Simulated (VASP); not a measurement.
# ZrN (I4mm) in VASP: single point with LDA

Aim: the single point of ZrN with LDA.

Program: VASP 6.6.1. These are calculated values, not measurements. Logs are shortened: lines on timing, memory, paths and dates and some standing lists are left out, and cuts for length are marked.

**1. The cell of the first run**

Symmetry: I4mm, No. 107, tetragonal system. The conventional cell has a = 3.249 Å, b = 3.249 Å, c = 4.595 Å, α = 90.00°, β = 90.00°, γ = 90.00°. Zr (site symmetry 4mm) has 6 N at 2.25 to 2.34 Å within 3.0 Å. Within 3.0 Å of N (site symmetry 4mm) lie 6 Zr at 2.25 to 2.34 Å.

**2. Single point, LDA**

File INCAR:

```
PREC     = Accurate       # precision mode
ENCUT    = 600            # plane-wave cutoff, eV
EDIFF    = 1E-6           # SCF threshold, eV
ISMEAR   = 0              # smearing method
SIGMA    = 0.15           # smearing width, eV
LREAL    = False          # projectors in reciprocal space
LASPH    = True           # aspherical terms in the spheres
NELM     = 120            # most SCF steps
ALGO     = Normal         # electronic algorithm
ISIF     = 2              # what is computed and relaxed
LWAVE    = False          # write WAVECAR
LCHARG   = False          # write CHGCAR
GGA      = CA             # functional
NBANDS   = 16             # bands
GGA_COMPAT= False
```

File KPOINTS:

```
regular mesh
0
Gamma
  16 16 16
```

File POSCAR:

```
ZrN
1.0
    0.0000000000      2.2975147133      2.2975147133
    2.2975147133      0.0000000000      2.2975147133
    2.2975147133      2.2975147133      0.0000000000
Zr N
1 1
Direct
   -0.0012698022      0.0012698022      0.0012698022
    0.5082698056      0.4917301944      0.4917301944
```

Potentials or basis: VASP PAW LDA potentials, release 64 (Zr_sv, N).

Command:

```
$ cat potpaw_LDA.64/Zr_sv/POTCAR potpaw_LDA.64/N/POTCAR > POTCAR
$ mpirun -np 1 vasp_std > vasp.out
```

OUTCAR:

```text
PREC = Accurate
   ENCUT = 600
   EDIFF = 1E-6
   ISMEAR = 0
   LREAL = False
   LASPH = True
   NELM = 120
   ISIF = 2
   GGA = CA

 ion  position               nearest neighbor table
   1  0.999  0.001  0.001-   2 2.25   2 2.30   2 2.30   2 2.30   2 2.30   2 2.34
   2  0.508  0.492  0.492-   1 2.25   1 2.30   1 2.30   1 2.30   1 2.30   1 2.34

  LATTYP: Found a face centered cubic cell.
 ALAT       =     4.5950294266

  Lattice vectors:

 A1 = (   0.0000000000,   2.2975147133,   2.2975147133)
 A2 = (   2.2975147133,   0.0000000000,   2.2975147133)
 A3 = (   2.2975147133,   2.2975147133,   0.0000000000)

Analysis of symmetry for initial positions (statically):
=====================================================================
 Subroutine PRICEL returns:
 Original cell was already a primitive cell.

 Routine SETGRP: Setting up the symmetry group for a
 face centered cubic supercell.

 Subroutine GETGRP returns: Found  8 space group operations
 (whereof  8 operations were pure point group operations)
 out of a pool of 48 trial point group operations.

The static configuration has the point symmetry C_4v.

Analysis of symmetry for dynamics (positions and initial velocities):
=====================================================================
 Subroutine PRICEL returns:
 Original cell was already a primitive cell.

 Routine SETGRP: Setting up the symmetry group for a
 face centered cubic supercell.

 Subroutine GETGRP returns: Found  8 space group operations
 (whereof  8 operations were pure point group operations)
 out of a pool of 48 trial point group operations.

The dynamic configuration has the point symmetry C_4v.

 Subroutine INISYM returns: Found  8 space group operations
 (whereof  8 operations are pure point group operations),
 and found     1 'primitive' translations

----------------------------------------------------------------------------------------

                                     Primitive cell

  volume of cell :      24.2552

  direct lattice vectors                    reciprocal lattice vectors
     0.000000000  2.297514713  2.297514713    -0.217626463  0.217626463  0.217626463
     2.297514713  0.000000000  2.297514713     0.217626463 -0.217626463  0.217626463
     2.297514713  2.297514713  0.000000000     0.217626463  0.217626463 -0.217626463

  length of vectors
     3.249176467  3.249176467  3.249176467     0.376940090  0.376940090  0.376940090

  position of ions in fractional coordinates (direct lattice)
     0.998730198  0.001269802  0.001269802
     0.508269806  0.491730194  0.491730194

  ion indices of the primitive-cell ions
   primitive index   ion index
                 1           1
                 2           2

----------------------------------------------------------------------------------------

 KPOINTS: regular mesh

Automatic generation of k-mesh.
 Grid dimensions read from file:
 generate k-points for:   16   16   16

 Generating k-lattice:

  Cartesian coordinates                     Fractional coordinates (reciprocal lattice)
    -0.013601654  0.013601654  0.013601654     0.062500000  0.000000000  0.000000000
     0.013601654 -0.013601654  0.013601654     0.000000000  0.062500000  0.000000000
     0.013601654  0.013601654 -0.013601654     0.000000000  0.000000000  0.062500000

  Length of vectors
     0.023558756  0.023558756  0.023558756

  Shift w.r.t. Gamma in fractional coordinates (k-lattice)
     0.000000000  0.000000000  0.000000000

 Subroutine IBZKPT returns following result:
 ===========================================

 Found    349 irreducible k-points:

 Following reciprocal coordinates:
            Coordinates               Weight
  0.000000  0.000000  0.000000      1.000000
  0.062500  0.000000  0.000000      8.000000
  0.125000  0.000000  0.000000      8.000000
  0.187500  0.000000  0.000000      8.000000
  0.250000  0.000000  0.000000      8.000000
  0.312500  0.000000  0.000000      8.000000
[... 16 lines left out ...]
  0.000000  0.437500  0.062500      8.000000
  0.500000  0.062500  0.000000     16.000000
 [... further k-points ...]
   k-points           NKPTS =    349   k-points in BZ     NKDIM =    349   number of bands    NBANDS=     16
   number of dos      NEDOS =    301   number of ions     NIONS =      2
   total plane-waves  NPLWV =  21952
   dimension x,y,z NGX =    28 NGY =   28 NGZ =   28
   dimension x,y,z NGXF=    56 NGYF=   56 NGZF=   56
   ions per type =               1   1
   NGX,Y,Z   is equivalent  to a cutoff of  14.33, 14.33, 14.33 a.u.
   NGXF,Y,Z  is equivalent  to a cutoff of  28.65, 28.65, 28.65 a.u.
 SYSTEM =  unknown system
   PREC   = accura    normal or accurate (medium, high low for compatibility)
   ISTART =      0    job   : 0-new  1-cont  2-samecut
   ICHARG =      2    charge: 1-file 2-atom 10-const
   ISPIN  =      1    spin polarized calculation?
   LNONCOLLINEAR =      F non collinear calculations
   LSORBIT =      F    spin-orbit coupling
   LASPH  =      T    aspherical Exc in radial PAW
   ENCUT  =  600.0 eV  44.10 Ry    6.64 a.u.   6.49  6.49  6.49*2*pi/ulx,y,z
   NELM   =    120;   NELMIN=  2; NELMDL= -5     # of ELM steps
   EDIFF  = 0.1E-05   stopping-criterion for ELM
   LREAL  =      F    real-space projection
   EDIFFG = 0.1E-04   stopping-criterion for IOM
   NSW    =      0    number of steps for IOM
   IBRION =     -1    ionic relax: 0-MD 1-quasi-New 2-CG
   NFREE  =      0    steps in history (QN), initial steepest desc. (CG)
   ISIF   =      2    stress and relaxation
   ISYM   =      2    0-nonsym 1-usesym 2-fastsym
   POTIM  = 0.5000    time-step for ionic-motion
   TEBEG  =    0.0;   TEEND  =   0.0 temperature during run
   PSTRESS=    0.0 pullay stress
   NELECT =      17.0000    total number of electrons
   NUPDOWN=      -1.0000    fix difference up-down
   EMIN   =  10.00;   EMAX   =-10.00  energy-range for DOS
   EFERMI =   0.00;   METHOD = LEGACY
   ISMEAR =     0;   SIGMA  =   0.15  broadening in eV -4-tet -1-fermi 0-gaus
   EFERMI_NEDOS =   21; number of points for ismear=-14 and -15
   IALGO  =     38    algorithm
   IMIX   =      4    mixing-type and parameters
     AMIX     =   0.40;   BMIX     =  1.00
     AMIX_MAG =   1.60;   BMIX_MAG =  1.00
  volume/ion in A,a.u.               =      12.13        81.84
  Fermi-wavevector in a.u.,A,eV,Ry     =   1.454196  2.748031 28.772036  2.114685
  Thomas-Fermi vector in A             =   2.571374
   LORBIT       =      0    0 simple, 1 ext, 2 COOP (PROOUT), +10 PAW based schemes
   GGA     = CA    functional components
   LHFCALC =     F    Hartree Fock is set to
   AEXX    =    0.0000 exact exchange contribution
   IVDW    =     0    specifies the selected vdW correction
   LEPSILON=     F    determine dielectric tensor
   LRPA    =     F    only Hartree local field effects (RPA)
 non-spin polarized calculation
 Gauss-broadening in eV      SIGMA  =   0.15
  energy-cutoff  :      600.00
  volume of cell :       24.26
 maximum number of plane-waves:       869
 NGX is ok and might be reduce to    28
   NGX = 13   NGY = 13   NGZ = 13

 number of electron      17.0000001 magnetization

 Free energy of the ion-electron system (eV)
  ---------------------------------------------------
  ext. energy  EPLUGINS =         0.00000000
  ---------------------------------------------------
  free energy    TOTEN  =       -22.37774702 eV

  energy without entropy =      -22.37021120  energy(sigma->0) =      -22.37397911

 E-fermi :  11.6343     XC(G=0): -12.7458

 val. band max:       11.6301436814   @ k =  -0.4375   0.3125   0.1250
 cond. band min:      11.6415731480   @ k =   0.1250  -0.4375   0.3125
 fundamental gap:      0.0114294665
 Fermi energy:        11.6342904723

 k-point     1 :       0.0000    0.0000    0.0000
  band No.  band energies     occupation
      1     -37.6394      2.00000
      2     -15.4151      2.00000
      3     -15.4119      2.00000
      4     -15.4119      2.00000
      5      -4.3528      2.00000
      6       8.9945      2.00000
[... 8 lines left out ...]
     15      20.8236      0.00000
     16      34.0792      0.00000

 k-point     2 :       0.0625    0.0000    0.0000
  band No.  band energies     occupation
      1     -37.6341      2.00000
      2     -15.4623      2.00000
      3     -15.4175      2.00000
      4     -15.4155      2.00000
      5      -4.2721      2.00000
      6       8.6115      2.00000
[... 8 lines left out ...]
     15      21.0898      0.00000
     16      33.0407      0.00000

 k-point     3 :       0.1250    0.0000    0.0000
  band No.  band energies     occupation
      1     -37.6189      2.00000
      2     -15.5997      2.00000
      3     -15.4279      2.00000
      4     -15.4259      2.00000
      5      -4.0425      2.00000
      6       7.8495      2.00000
[... 8 lines left out ...]
     15      21.8241      0.00000
     16      31.3421      0.00000

 k-point     4 :       0.1875    0.0000    0.0000
  band No.  band energies     occupation
      1     -37.5961      2.00000
      2     -15.7982      2.00000
      3     -15.4434      2.00000
      4     -15.4414      2.00000
      5      -3.6979      2.00000
      6       6.9487      2.00000
[... 8 lines left out ...]
     15      22.8257      0.00000
     16      29.8169      0.00000
[... 324 lines left out ...]
 k-point    22 :       0.4375    0.0625    0.0000
  band No.  band energies     occupation
      1     -37.5047      2.00000
      2     -16.4830      2.00000
      3     -15.5209      2.00000
      4     -15.5178      2.00000
      5      -2.3358      2.00000
      6       4.3678      2.00000
[... 8 lines left out ...]
     15      23.9923      0.00000
     16      24.4405      0.00000

 k-point    23 :       0.0000    0.4375    0.0625
  band No.  band energies     occupation
      1     -37.5047      2.00000
      2     -16.4833      2.00000
      3     -15.5194      2.00000
      4     -15.5192      2.00000
      5      -2.3355      2.00000
      6       4.3680      2.00000
[... 8 lines left out ...]
     15      24.0008      0.00000
     16      24.4462      0.00000

 k-point    24 :       0.5000    0.0625    0.0000
  band No.  band energies     occupation
      1     -37.4959      2.00000
      2     -16.5465      2.00000
      3     -15.5330      2.00000
      4     -15.5181      2.00000
      5      -2.1864      2.00000
      6       4.1392      2.00000
[... 8 lines left out ...]
     15      23.7850      0.00000
     16      23.9746      0.00000

 [... further k-points ...]
[... 5 lines left out ...]
  --------------------------------------------------------------------------------------
  -------------------------------------------------------------------------------------
  Total       -1.6179151     -1.7009137     -1.7009137     -0.0000000      0.0000000     -0.0000000
  in kB     -106.8713766   -112.3538497   -112.3538497     -0.0000000      0.0000000     -0.0000000
  external PRESSURE =    -110.5263587 kB  Pullay stress =       0.0000000 kB

 VOLUME and BASIS-vectors are now :
 -----------------------------------------------------------------------------
  energy-cutoff  :      600.00
  volume of cell :       24.26
      direct lattice vectors                 reciprocal lattice vectors
     0.000000000  2.297514713  2.297514713    -0.217626463  0.217626463  0.217626463
     2.297514713  0.000000000  2.297514713     0.217626463 -0.217626463  0.217626463
     2.297514713  2.297514713  0.000000000     0.217626463  0.217626463 -0.217626463

 POSITION                                       TOTAL-FORCE (eV/Angst)
 -----------------------------------------------------------------------------------
      0.00583      2.29751      2.29751        -0.432625      0.000000      0.000000
      2.25951      2.29751      2.29751         0.432625      0.000000      0.000000
 -----------------------------------------------------------------------------------
    total drift:                               -0.000018      0.000000      0.000000

  FREE ENERGIE OF THE ION-ELECTRON SYSTEM (eV)
  ---------------------------------------------------
  free  energy   TOTEN  =       -22.3777470194 eV

  energy  without entropy=      -22.3702112048  energy(sigma->0) =      -22.37397911
```

Run time: 2.6 min. Hardware: 1 thread of Intel Xeon 6975P-C, shared host; peak memory 0.28 GiB.

Results:

- Free energy: -22.3777 eV
- Pressure: -11.1 GPa
- Largest force: 0.433 eV/Å

Forces in eV/Å, atoms in the order of the input:
```
Zr  -0.433  0.000  0.000
N    0.433  0.000  0.000
```
